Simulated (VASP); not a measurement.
# Cs2Mo2PbO8 (R-3m) in VASP: notebook

The runs below take Cs2Mo2PbO8 through single point, with PBE.

Program: VASP 6.6.1. These are calculated values, not measurements. Logs are shortened: lines on timing, memory, paths and dates and some standing lists are left out, and cuts for length are marked.

**1. The cell of the first run**

Symmetry: R-3m, No. 166, trigonal system. Conventional cell: a = 6.267 Å, b = 6.267 Å, c = 23.111 Å, α = 90.00°, β = 90.00°, γ = 120.00°. Cs (site symmetry 3m) has 10 O at 2.80 to 3.42 Å and 3 Cs at 3.82 Å within 3.9 Å. Pb (site symmetry -3m) has 6 O at 2.68 Å within 3.5 Å. Within 2.3 Å of Mo (site symmetry 3m) lie 4 O at 1.74 to 1.80 Å. O (site symmetry 3m) has 1 Mo at 1.74 Å within 2.3 Å. Within 2.4 Å of O (site symmetry m) lie 1 Mo at 1.80 Å.

**2. Single point, PBE**

File INCAR:

```
SYSTEM = Cs2Mo2PbO8
PREC = Accurate ; ENCUT = 520
EDIFF = 1E-6 ; ISMEAR = 0
SIGMA = 0.02 ; LREAL = .FALSE.
LASPH = .TRUE. ; NELM = 100
ALGO = Normal ; ISIF = 2
LWAVE = .FALSE. ; LCHARG = .FALSE.
GGA = PE ; NBANDS = 66
```

File KPOINTS:

```
Automatic mesh
0
G
  6 6 6
  0 0 0
```

File POSCAR:

```
Cs2Mo2PbO8
1.0
    3.1337366790      1.8092637152      7.7037507267
   -3.1337366790      1.8092637152      7.7037507267
    0.0000000000     -3.6185274305      7.7037507267
Cs Pb Mo O
2 1 2 8
Direct
    0.8065931005      0.8065931005      0.8065931005
    0.1934068995      0.1934068995      0.1934068995
    1.0000000000      0.0000000000      0.0000000000
    0.6098679769      0.6098679769      0.6098679769
    0.3901320231      0.3901320231      0.3901320231
    0.6852795059      0.6852795059      0.6852795059
    0.3147204941      0.3147204941      0.3147204941
    0.2712665735      0.7427080041      0.7427080041
    0.7427080041      0.7427080041      0.2712665735
    0.7427080041      0.2712665735      0.7427080041
    0.7287334265      0.2572919959      0.2572919959
    0.2572919959      0.7287334265      0.2572919959
    0.2572919959      0.2572919959      0.7287334265
```

Potentials or basis: VASP PAW PBE potentials, release 64 (Cs_sv, Pb_d, Mo_sv, O).

Started as:

```
cat potpaw_PBE.64/Cs_sv/POTCAR potpaw_PBE.64/Pb_d/POTCAR potpaw_PBE.64/Mo_sv/POTCAR potpaw_PBE.64/O/POTCAR > POTCAR
mpirun -np 1 vasp_std > vasp.out
```

OUTCAR:

```text
SYSTEM = Cs2Mo2PbO8
   PREC = Accurate
   ENCUT = 520
   EDIFF = 1E-6
   ISMEAR = 0
   LREAL = .FALSE.
   LASPH = .TRUE.
   NELM = 100
   ISIF = 2
   GGA = PE

 ion  position               nearest neighbor table
   1  0.807  0.807  0.807-
   2  0.193  0.193  0.193-
   3  0.000  0.000  0.000-   8 2.68  10 2.68  11 2.68  12 2.68   9 2.68  13 2.68
   4  0.610  0.610  0.610-   6 1.74   8 1.80  10 1.80   9 1.80
   5  0.390  0.390  0.390-   7 1.74  11 1.80  12 1.80  13 1.80
   6  0.685  0.685  0.685-   4 1.74
   7  0.315  0.315  0.315-   5 1.74
   8  0.271  0.743  0.743-   4 1.80   3 2.68
   9  0.743  0.743  0.271-   4 1.80   3 2.68
  10  0.743  0.271  0.743-   4 1.80   3 2.68
  11  0.729  0.257  0.257-   5 1.80   3 2.68
  12  0.257  0.729  0.257-   5 1.80   3 2.68
  13  0.257  0.257  0.729-   5 1.80   3 2.68

  LATTYP: Found a trigonal (rhomboedric) cell.
 ALAT       =     8.5112581927
 COS(alpha) =     0.7288763098

  Lattice vectors:

 A1 = (   3.1337366790,   1.8092637152,   7.7037507267)
 A2 = (  -3.1337366790,   1.8092637152,   7.7037507267)
 A3 = (   0.0000000000,  -3.6185274305,   7.7037507267)

Analysis of symmetry for initial positions (statically):
=====================================================================
 Subroutine PRICEL returns:
 Original cell was already a primitive cell.

 Routine SETGRP: Setting up the symmetry group for a
 trigonal (rhombohedral) supercell.

 Subroutine GETGRP returns: Found 12 space group operations
 (whereof 12 operations were pure point group operations)
 out of a pool of 12 trial point group operations.

The static configuration has the point symmetry D_3d.

Analysis of symmetry for dynamics (positions and initial velocities):
=====================================================================
 Subroutine PRICEL returns:
 Original cell was already a primitive cell.

 Routine SETGRP: Setting up the symmetry group for a
 trigonal (rhombohedral) supercell.

 Subroutine GETGRP returns: Found 12 space group operations
 (whereof 12 operations were pure point group operations)
 out of a pool of 12 trial point group operations.

The dynamic configuration has the point symmetry D_3d.

 Subroutine INISYM returns: Found 12 space group operations
 (whereof 12 operations are pure point group operations),
 and found     1 'primitive' translations

----------------------------------------------------------------------------------------

                                     Primitive cell

  volume of cell :     262.0703

  direct lattice vectors                    reciprocal lattice vectors
     3.133736679  1.809263715  7.703750727     0.159553929  0.092118504  0.043268967
    -3.133736679  1.809263715  7.703750727    -0.159553929  0.092118504  0.043268967
     0.000000000 -3.618527430  7.703750727     0.000000000 -0.184237008  0.043268967

  length of vectors
     8.511258193  8.511258193  8.511258193     0.189249778  0.189249778  0.189249778

  position of ions in fractional coordinates (direct lattice)
     0.806593101  0.806593101  0.806593101
     0.193406899  0.193406899  0.193406899
     0.000000000  0.000000000  0.000000000
     0.609867977  0.609867977  0.609867977
     0.390132023  0.390132023  0.390132023
     0.685279506  0.685279506  0.685279506
     0.314720494  0.314720494  0.314720494
     0.271266574  0.742708004  0.742708004
     0.742708004  0.742708004  0.271266574
     0.742708004  0.271266574  0.742708004
     0.728733426  0.257291996  0.257291996
     0.257291996  0.728733426  0.257291996
     0.257291996  0.257291996  0.728733426

  ion indices of the primitive-cell ions
   primitive index   ion index
                 1           1
                 2           2
                 3           3
                 4           4
                 5           5
                 6           6
                 7           7
                 8           8
                 9           9
                10          10
                11          11
                12          12
                13          13

----------------------------------------------------------------------------------------

 KPOINTS: Automatic mesh

Automatic generation of k-mesh.
 Grid dimensions read from file:
 generate k-points for:    6    6    6

 Generating k-lattice:

  Cartesian coordinates                     Fractional coordinates (reciprocal lattice)
     0.026592322  0.015353084  0.007211494     0.166666667  0.000000000 -0.000000000
    -0.026592322  0.015353084  0.007211494     0.000000000  0.166666667 -0.000000000
     0.000000000 -0.030706168  0.007211494     0.000000000  0.000000000  0.166666667

  Length of vectors
     0.031541630  0.031541630  0.031541630

  Shift w.r.t. Gamma in fractional coordinates (k-lattice)
     0.000000000  0.000000000  0.000000000

 Subroutine IBZKPT returns following result:
 ===========================================

 Found     32 irreducible k-points:

 Following reciprocal coordinates:
            Coordinates               Weight
  0.000000  0.000000  0.000000      1.000000
  0.166667  0.000000  0.000000      6.000000
  0.333333  0.000000  0.000000      6.000000
  0.500000  0.000000  0.000000      3.000000
  0.166667  0.166667  0.000000      6.000000
  0.333333  0.166667  0.000000     12.000000
[... 16 lines left out ...]
  0.500000  0.500000  0.166667      6.000000
 -0.333333  0.500000  0.166667     12.000000
 [... further k-points ...]
   k-points           NKPTS =     32   k-points in BZ     NKDIM =     32   number of bands    NBANDS=     66
   number of dos      NEDOS =    301   number of ions     NIONS =     13
   total plane-waves  NPLWV = 262144
   dimension x,y,z NGX =    64 NGY =   64 NGZ =   64
   dimension x,y,z NGXF=   128 NGYF=  128 NGZF=  128
   ions per type =               2   1   2   8
   NGX,Y,Z   is equivalent  to a cutoff of  12.50, 12.50, 12.50 a.u.
   NGXF,Y,Z  is equivalent  to a cutoff of  25.00, 25.00, 25.00 a.u.
 SYSTEM =  Cs2Mo2PbO8
   PREC   = accura    normal or accurate (medium, high low for compatibility)
   ISTART =      0    job   : 0-new  1-cont  2-samecut
   ICHARG =      2    charge: 1-file 2-atom 10-const
   ISPIN  =      1    spin polarized calculation?
   LNONCOLLINEAR =      F non collinear calculations
   LSORBIT =      F    spin-orbit coupling
   LASPH  =      T    aspherical Exc in radial PAW
   ENCUT  =  520.0 eV  38.22 Ry    6.18 a.u.  15.83 15.83 15.83*2*pi/ulx,y,z
   NELM   =    100;   NELMIN=  2; NELMDL= -5     # of ELM steps
   EDIFF  = 0.1E-05   stopping-criterion for ELM
   LREAL  =      F    real-space projection
   EDIFFG = 0.1E-04   stopping-criterion for IOM
   NSW    =      0    number of steps for IOM
   IBRION =     -1    ionic relax: 0-MD 1-quasi-New 2-CG
   NFREE  =      0    steps in history (QN), initial steepest desc. (CG)
   ISIF   =      2    stress and relaxation
   ISYM   =      2    0-nonsym 1-usesym 2-fastsym
   POTIM  = 0.5000    time-step for ionic-motion
   TEBEG  =    0.0;   TEEND  =   0.0 temperature during run
   PSTRESS=    0.0 pullay stress
   NELECT =     108.0000    total number of electrons
   NUPDOWN=      -1.0000    fix difference up-down
   EMIN   =  10.00;   EMAX   =-10.00  energy-range for DOS
   EFERMI =   0.00;   METHOD = LEGACY
   ISMEAR =     0;   SIGMA  =   0.02  broadening in eV -4-tet -1-fermi 0-gaus
   EFERMI_NEDOS =   21; number of points for ismear=-14 and -15
   IALGO  =     38    algorithm
   IMIX   =      4    mixing-type and parameters
     AMIX     =   0.40;   BMIX     =  1.00
     AMIX_MAG =   1.60;   BMIX_MAG =  1.00
  volume/ion in A,a.u.               =      20.16       136.04
  Fermi-wavevector in a.u.,A,eV,Ry     =   1.218270  2.302196 20.193512  1.484181
  Thomas-Fermi vector in A             =   2.353562
   LORBIT       =      0    0 simple, 1 ext, 2 COOP (PROOUT), +10 PAW based schemes
   GGA     = PE    functional components
   LHFCALC =     F    Hartree Fock is set to
   AEXX    =    0.0000 exact exchange contribution
   IVDW    =     0    specifies the selected vdW correction
   LEPSILON=     F    determine dielectric tensor
   LRPA    =     F    only Hartree local field effects (RPA)
 non-spin polarized calculation
 Gauss-broadening in eV      SIGMA  =   0.02
  energy-cutoff  :      520.00
  volume of cell :      262.07
 maximum number of plane-waves:      7080
   NGX = 31   NGY = 31   NGZ = 31

 number of electron     108.0000002 magnetization

 Free energy of the ion-electron system (eV)
  ---------------------------------------------------
  ext. energy  EPLUGINS =         0.00000000
  ---------------------------------------------------
  free energy    TOTEN  =       -92.80255827 eV

  energy without entropy =      -92.80255827  energy(sigma->0) =      -92.80255827

 E-fermi :   0.8789     XC(G=0):  -8.9698

 val. band max:        0.7965437096   @ k =   0.5000   0.5000   0.5000
 cond. band min:       4.3726570542   @ k =   0.5000   0.5000   0.5000
 fundamental gap:      3.5761133446
 Fermi energy:         0.8788783481

 k-point     1 :       0.0000    0.0000    0.0000
  band No.  band energies     occupation
      1     -59.7154      2.00000
      2     -59.7153      2.00000
      3     -34.1308      2.00000
      4     -34.1290      2.00000
      5     -34.0054      2.00000
      6     -34.0054      2.00000
[... 58 lines left out ...]
     65       7.0602      0.00000
     66       7.1854      0.00000

 k-point     2 :       0.1667    0.0000    0.0000
  band No.  band energies     occupation
      1     -59.7154      2.00000
      2     -59.7153      2.00000
      3     -34.1307      2.00000
      4     -34.1291      2.00000
      5     -34.0054      2.00000
      6     -34.0054      2.00000
[... 58 lines left out ...]
     65       7.1099      0.00000
     66       7.1769      0.00000

 k-point     3 :       0.3333    0.0000    0.0000
  band No.  band energies     occupation
      1     -59.7154      2.00000
      2     -59.7153      2.00000
      3     -34.1304      2.00000
      4     -34.1293      2.00000
      5     -34.0055      2.00000
      6     -34.0053      2.00000
[... 1438 lines left out ...]
     65       7.0532      0.00000
     66       7.1184      0.00000

 k-point    24 :      -0.3333    0.5000    0.1667
  band No.  band energies     occupation
      1     -59.7154      2.00000
      2     -59.7153      2.00000
      3     -34.1301      2.00000
      4     -34.1297      2.00000
      5     -34.0056      2.00000
      6     -34.0051      2.00000
[... 58 lines left out ...]
     65       6.9758      0.00000
     66       7.0608      0.00000

 [... further k-points ...]

------------------------ aborting loop because EDIFF is reached ----------------------------------------

  FORCE on cell =-STRESS in cart. coord.  units (eV):
  Direction    XX          YY          ZZ          XY          YZ          ZX
  --------------------------------------------------------------------------------------
  -------------------------------------------------------------------------------------
  Total        0.4034348      0.4034348      0.3580558      0.0000000     -0.0000000      0.0000000
  in kB        2.4664149      2.4664149      2.1889886      0.0000000     -0.0000000      0.0000000
  external PRESSURE =       2.3739395 kB  Pullay stress =       0.0000000 kB

 VOLUME and BASIS-vectors are now :
 -----------------------------------------------------------------------------
  energy-cutoff  :      520.00
  volume of cell :      262.07
      direct lattice vectors                 reciprocal lattice vectors
     3.133736679  1.809263715  7.703750727     0.159553929  0.092118504  0.043268967
    -3.133736679  1.809263715  7.703750727    -0.159553929  0.092118504  0.043268967
     0.000000000 -3.618527430  7.703750727     0.000000000 -0.184237008  0.043268967

 POSITION                                       TOTAL-FORCE (eV/Angst)
 -----------------------------------------------------------------------------------
      0.00000     -0.00000     18.64138        -0.000000     -0.000000      0.011041
      0.00000     -0.00000      4.46988        -0.000000      0.000000     -0.011041
      0.00000      0.00000      0.00000        -0.000000      0.000000     -0.000000
      0.00000     -0.00000     14.09481        -0.000000      0.000000     -0.012161
      0.00000     -0.00000      9.01644        -0.000000     -0.000000      0.012161
      0.00000     -0.00000     15.83767        -0.000000     -0.000000      0.078528
      0.00000     -0.00000      7.27358        -0.000000      0.000000     -0.078528
     -1.47737     -0.85296     13.53304        -0.078050     -0.045062     -0.023745
      0.00000      1.70592     13.53304        -0.000000      0.090125     -0.023745
      1.47737     -0.85296     13.53304         0.078050     -0.045062     -0.023745
      1.47737      0.85296      9.57821         0.078050      0.045062      0.023745
     -1.47737      0.85296      9.57821        -0.078050      0.045062      0.023745
      0.00000     -1.70592      9.57821        -0.000000     -0.090125      0.023745
 -----------------------------------------------------------------------------------
    total drift:                               -0.000000     -0.000000      0.000000

  FREE ENERGIE OF THE ION-ELECTRON SYSTEM (eV)
  ---------------------------------------------------
  free  energy   TOTEN  =       -92.8025582682 eV

  energy  without entropy=      -92.8025582682  energy(sigma->0) =      -92.80255827
```

It took 22 min on 1 thread of Intel Xeon Platinum 8259CL at 2.50GHz (Skylake/Cascade Lake), shared host; peak memory 0.88 GiB.

What came out:

```yaml
Free_energy: -92.8026 eV
Pressure: 0.2 GPa
Largest_force: 0.093 eV/Å
Band_gap_on_the_k_mesh: 3.58 eV
```

Forces in eV/Å, atoms in the order of the input:
```
Cs   0.000  0.000  0.011
Cs   0.000  0.000 -0.011
Pb   0.000  0.000  0.000
Mo   0.000  0.000 -0.012
Mo   0.000  0.000  0.012
O    0.000  0.000  0.079
O    0.000  0.000 -0.079
O   -0.078 -0.045 -0.024
O    0.000  0.090 -0.024
O    0.078 -0.045 -0.024
O    0.078  0.045  0.024
O   -0.078  0.045  0.024
O    0.000 -0.090  0.024
```

Caveat: spin-orbit coupling is left out, which moves the levels of the heavy elements. A k mesh can miss the band edges.

(Part 1 of 2 ends here.)
